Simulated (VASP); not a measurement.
# AgCl (Pm-3m) in VASP: notebook

AgCl is run at these levels: PBEsol, r2SCAN; tasks: single point.

Program: VASP 6.6.1. These are calculated values, not measurements. Logs are shortened: lines on timing, memory, paths and dates and some standing lists are left out, and cuts for length are marked.

## 1. The cell of the first run

The structure is cubic, space group Pm-3m (No. 221). Conventional cell: a = 3.332 Å, b = 3.332 Å, c = 3.332 Å, α = 90.00°, β = 90.00°, γ = 90.00°. Within 3.8 Å of Ag (site symmetry m-3m) lie 8 Cl at 2.89 Å and 6 Ag at 3.33 Å. Within 3.8 Å of Cl (site symmetry m-3m) lie 8 Ag at 2.89 Å and 6 Cl at 3.33 Å.

## 2. Single point, PBEsol

Contents of INCAR:

```
SYSTEM = AgCl
  ALGO = Normal
  EDIFF = 1E-7
  ENCUT = 520
  GGA = PS
  ISIF = 2
  ISMEAR = -1
  LASPH = .TRUE.
  LCHARG = .FALSE.
  LREAL = .FALSE.
  LWAVE = .FALSE.
  NBANDS = 16
  NELM = 80
  PREC = Accurate
  SIGMA = 0.02
```

Contents of KPOINTS:

```
k-points
0
G
  6 6 6
  0 0 0
```

Contents of POSCAR:

```
AgCl
1.0
    3.3316021114      0.0000000000      0.0000000000
    0.0000000000      3.3316021114      0.0000000000
    0.0000000000      0.0000000000      3.3316021114
Ag Cl
1 1
Direct
    0.0000000000      0.0000000000      0.0000000000
    0.5000000000      0.5000000000      0.5000000000
```

Potentials or basis: VASP PAW PBE potentials, release 64 (Ag, Cl).

On the command line:

```bash
cat potpaw_PBE.64/Ag/POTCAR potpaw_PBE.64/Cl/POTCAR > POTCAR
mpirun -np 1 vasp_std > vasp.out
```

OUTCAR:

```text
SYSTEM = AgCl
   EDIFF = 1E-7
   ENCUT = 520
   GGA = PS
   ISIF = 2
   ISMEAR = -1
   LASPH = .TRUE.
   LREAL = .FALSE.
   NELM = 80
   PREC = Accurate

 ion  position               nearest neighbor table
   1  0.000  0.000  0.000-   2 2.89   2 2.89   2 2.89   2 2.89   2 2.89   2 2.89   2 2.89   2 2.89

   2  0.500  0.500  0.500-   1 2.89   1 2.89   1 2.89   1 2.89   1 2.89   1 2.89   1 2.89   1 2.89

  LATTYP: Found a simple cubic cell.
 ALAT       =     3.3316021114

  Lattice vectors:

 A1 = (   3.3316021114,   0.0000000000,   0.0000000000)
 A2 = (   0.0000000000,   3.3316021114,   0.0000000000)
 A3 = (   0.0000000000,   0.0000000000,   3.3316021114)

Analysis of symmetry for initial positions (statically):
=====================================================================
 Subroutine PRICEL returns:
 Original cell was already a primitive cell.

 Routine SETGRP: Setting up the symmetry group for a
 simple cubic supercell.

 Subroutine GETGRP returns: Found 48 space group operations
 (whereof 48 operations were pure point group operations)
 out of a pool of 48 trial point group operations.

The static configuration has the point symmetry O_h .

Analysis of symmetry for dynamics (positions and initial velocities):
=====================================================================
 Subroutine PRICEL returns:
 Original cell was already a primitive cell.

 Routine SETGRP: Setting up the symmetry group for a
 simple cubic supercell.

 Subroutine GETGRP returns: Found 48 space group operations
 (whereof 48 operations were pure point group operations)
 out of a pool of 48 trial point group operations.

The dynamic configuration has the point symmetry O_h .

 Subroutine INISYM returns: Found 48 space group operations
 (whereof 48 operations are pure point group operations),
 and found     1 'primitive' translations

----------------------------------------------------------------------------------------

                                     Primitive cell

  volume of cell :      36.9794

  direct lattice vectors                    reciprocal lattice vectors
     3.331602111  0.000000000  0.000000000     0.300155891  0.000000000  0.000000000
     0.000000000  3.331602111  0.000000000     0.000000000  0.300155891  0.000000000
     0.000000000  0.000000000  3.331602111     0.000000000  0.000000000  0.300155891

  length of vectors
     3.331602111  3.331602111  3.331602111     0.300155891  0.300155891  0.300155891

  position of ions in fractional coordinates (direct lattice)
     0.000000000  0.000000000  0.000000000
     0.500000000  0.500000000  0.500000000

  ion indices of the primitive-cell ions
   primitive index   ion index
                 1           1
                 2           2

----------------------------------------------------------------------------------------

 KPOINTS: k-points

Automatic generation of k-mesh.
 Grid dimensions read from file:
 generate k-points for:    6    6    6

 Generating k-lattice:

  Cartesian coordinates                     Fractional coordinates (reciprocal lattice)
     0.050025982  0.000000000  0.000000000     0.166666667  0.000000000  0.000000000
     0.000000000  0.050025982  0.000000000     0.000000000  0.166666667  0.000000000
     0.000000000  0.000000000  0.050025982     0.000000000  0.000000000  0.166666667

  Length of vectors
     0.050025982  0.050025982  0.050025982

  Shift w.r.t. Gamma in fractional coordinates (k-lattice)
     0.000000000  0.000000000  0.000000000

 Subroutine IBZKPT returns following result:
 ===========================================

 Found     20 irreducible k-points:

 Following reciprocal coordinates:
            Coordinates               Weight
  0.000000  0.000000  0.000000      1.000000
  0.166667  0.000000  0.000000      6.000000
  0.333333  0.000000  0.000000      6.000000
  0.500000  0.000000  0.000000      3.000000
  0.166667  0.166667  0.000000     12.000000
  0.333333  0.166667  0.000000     24.000000
[... 12 lines left out ...]
  0.500000  0.500000  0.333333      6.000000
  0.500000  0.500000  0.500000      1.000000
   k-points           NKPTS =     20   k-points in BZ     NKDIM =     20   number of bands    NBANDS=     16
   number of dos      NEDOS =    301   number of ions     NIONS =      2
   total plane-waves  NPLWV =  21952
   dimension x,y,z NGX =    28 NGY =   28 NGZ =   28
   dimension x,y,z NGXF=    56 NGYF=   56 NGZF=   56
   ions per type =               1   1
   NGX,Y,Z   is equivalent  to a cutoff of  13.97, 13.97, 13.97 a.u.
   NGXF,Y,Z  is equivalent  to a cutoff of  27.94, 27.94, 27.94 a.u.
 SYSTEM =  AgCl
   PREC   = accura    normal or accurate (medium, high low for compatibility)
   ISTART =      0    job   : 0-new  1-cont  2-samecut
   ICHARG =      2    charge: 1-file 2-atom 10-const
   ISPIN  =      1    spin polarized calculation?
   LNONCOLLINEAR =      F non collinear calculations
   LSORBIT =      F    spin-orbit coupling
   LASPH  =      T    aspherical Exc in radial PAW
   ENCUT  =  520.0 eV  38.22 Ry    6.18 a.u.   6.19  6.19  6.19*2*pi/ulx,y,z
   NELM   =     80;   NELMIN=  2; NELMDL= -5     # of ELM steps
   EDIFF  = 0.1E-06   stopping-criterion for ELM
   LREAL  =      F    real-space projection
   EDIFFG = 0.1E-05   stopping-criterion for IOM
   NSW    =      0    number of steps for IOM
   IBRION =     -1    ionic relax: 0-MD 1-quasi-New 2-CG
   NFREE  =      0    steps in history (QN), initial steepest desc. (CG)
   ISIF   =      2    stress and relaxation
   ISYM   =      2    0-nonsym 1-usesym 2-fastsym
   POTIM  = 0.5000    time-step for ionic-motion
   TEBEG  =    0.0;   TEEND  =   0.0 temperature during run
   PSTRESS=    0.0 pullay stress
   NELECT =      18.0000    total number of electrons
   NUPDOWN=      -1.0000    fix difference up-down
   EMIN   =  10.00;   EMAX   =-10.00  energy-range for DOS
   EFERMI =   0.00;   METHOD = LEGACY
   ISMEAR =    -1;   SIGMA  =   0.02  broadening in eV -4-tet -1-fermi 0-gaus
   EFERMI_NEDOS =   21; number of points for ismear=-14 and -15
   IALGO  =     38    algorithm
   IMIX   =      4    mixing-type and parameters
     AMIX     =   0.40;   BMIX     =  1.00
     AMIX_MAG =   1.60;   BMIX_MAG =  1.00
  volume/ion in A,a.u.               =      18.49       124.77
  Fermi-wavevector in a.u.,A,eV,Ry     =   1.287792  2.433575 22.564029  1.658409
  Thomas-Fermi vector in A             =   2.419785
   LORBIT       =      0    0 simple, 1 ext, 2 COOP (PROOUT), +10 PAW based schemes
   GGA     = PS    functional components
   LHFCALC =     F    Hartree Fock is set to
   AEXX    =    0.0000 exact exchange contribution
   IVDW    =     0    specifies the selected vdW correction
   LEPSILON=     F    determine dielectric tensor
   LRPA    =     F    only Hartree local field effects (RPA)
 non-spin polarized calculation
  energy-cutoff  :      520.00
  volume of cell :       36.98
 maximum number of plane-waves:      1021
 NGX is ok and might be reduce to    28

 number of electron      17.9999997 magnetization

 Free energy of the ion-electron system (eV)
  ---------------------------------------------------
  ext. energy  EPLUGINS =         0.00000000
  ---------------------------------------------------
  free energy    TOTEN  =        -5.81799395 eV

  energy without entropy =       -5.81799380  energy(sigma->0) =       -5.81799387

 E-fermi :   5.2224     XC(G=0): -11.1047

 val. band max:        4.9810117086   @ k =   0.5000   0.0000   0.0000
 cond. band min:       5.4277752059   @ k =   0.0000   0.0000   0.0000
 fundamental gap:      0.4467634972
 Fermi energy:         5.2223880876

 k-point     1 :       0.0000    0.0000    0.0000
  band No.  band energies     occupation
      1     -10.1949      2.00000
      2       1.7983      2.00000
      3       1.7983      2.00000
      4       2.9575      2.00000
      5       2.9575      2.00000
      6       2.9575      2.00000
[... 8 lines left out ...]
     15      19.1732      0.00000
     16      21.5876      0.00000

 k-point     2 :       0.1667    0.0000    0.0000
  band No.  band energies     occupation
      1     -10.0572      2.00000
      2       1.2139      2.00000
      3       1.8454      2.00000
      4       2.3239      2.00000
      5       2.3239      2.00000
      6       2.6684      2.00000
[... 8 lines left out ...]
     15      18.5370      0.00000
     16      21.4462      0.00000

 k-point     3 :       0.3333    0.0000    0.0000
  band No.  band energies     occupation
      1      -9.7541      2.00000
      2      -0.2512      2.00000
      3       1.8387      2.00000
      4       1.8387      2.00000
      5       1.9421      2.00000
      6       3.0060      2.00000
[... 8 lines left out ...]
     15      20.2338      0.00000
     16      21.1718      0.00000

 k-point     4 :       0.5000    0.0000    0.0000
  band No.  band energies     occupation
      1      -9.5854      2.00000
      2      -0.8863      2.00000
      3       1.6669      2.00000
      4       1.6669      2.00000
      5       1.9917      2.00000
      6       3.0224      2.00000
[... 8 lines left out ...]
     15      21.0385      0.00000
     16      21.0733      0.00000
[... 248 lines left out ...]
 k-point    18 :       0.5000    0.3333    0.3333
  band No.  band energies     occupation
      1      -8.9804      2.00000
      2       0.1296      2.00000
      3       0.3261      2.00000
      4       0.8812      2.00000
      5       2.8893      2.00000
      6       3.0551      2.00000
[... 8 lines left out ...]
     15      19.8045      0.00000
     16      21.7139      0.00000

 k-point    19 :       0.5000    0.5000    0.3333
  band No.  band energies     occupation
      1      -8.8577      2.00000
      2       0.0919      2.00000
      3       0.0919      2.00000
      4       0.4673      2.00000
      5       3.0021      2.00000
      6       3.3460      2.00000
[... 8 lines left out ...]
     15      22.3133      0.00000
     16      22.3133      0.00000

 k-point    20 :       0.5000    0.5000    0.5000
  band No.  band energies     occupation
      1      -8.7252      2.00000
      2      -0.0505      2.00000
      3      -0.0505      2.00000
      4      -0.0505      2.00000
      5       3.3516      2.00000
      6       3.3516      2.00000
[... 8 lines left out ...]
     15      23.1423      0.00000
     16      23.1423      0.00000

------------------------ aborting loop because EDIFF is reached ----------------------------------------

  FORCE on cell =-STRESS in cart. coord.  units (eV):
  Direction    XX          YY          ZZ          XY          YZ          ZX
  --------------------------------------------------------------------------------------
  -------------------------------------------------------------------------------------
  Total       -0.0282177     -0.0282177     -0.0282177      0.0000000     -0.0000000      0.0000000
  in kB       -1.2225666     -1.2225666     -1.2225666      0.0000000     -0.0000000      0.0000000
  external PRESSURE =      -1.2225666 kB  Pullay stress =       0.0000000 kB

 VOLUME and BASIS-vectors are now :
 -----------------------------------------------------------------------------
  energy-cutoff  :      520.00
  volume of cell :       36.98
      direct lattice vectors                 reciprocal lattice vectors
     3.331602111  0.000000000  0.000000000     0.300155891  0.000000000  0.000000000
     0.000000000  3.331602111  0.000000000     0.000000000  0.300155891  0.000000000
     0.000000000  0.000000000  3.331602111     0.000000000  0.000000000  0.300155891

 POSITION                                       TOTAL-FORCE (eV/Angst)
 -----------------------------------------------------------------------------------
      0.00000      0.00000      0.00000         0.000000      0.000000      0.000000
      1.66580      1.66580      1.66580         0.000000      0.000000      0.000000
 -----------------------------------------------------------------------------------
    total drift:                               -0.000000      0.000000      0.000000

  FREE ENERGIE OF THE ION-ELECTRON SYSTEM (eV)
  ---------------------------------------------------
  free  energy   TOTEN  =        -5.8179939528 eV

  energy  without entropy=       -5.8179937962  energy(sigma->0) =       -5.81799387
```

Run time: 14 s. Hardware: 1 thread of AMD EPYC 9755, shared host; peak memory 0.12 GiB.

Results:

| Item | Value |
| --- | --- |
| Free energy | -5.8180 eV |
| Pressure | -0.1 GPa |
| Band gap on the k mesh | 0.45 eV (least direct gap 2.28 eV) |

Caveat: the structure was generated, so it needn't be the stable form of AgCl; semilocal functionals underestimate gaps, and a narrow one can read as zero; the PAW data sets were made with another functional, which shifts forces and pressure a little. A k mesh can miss the band edges.

[end of part 1 of 2]
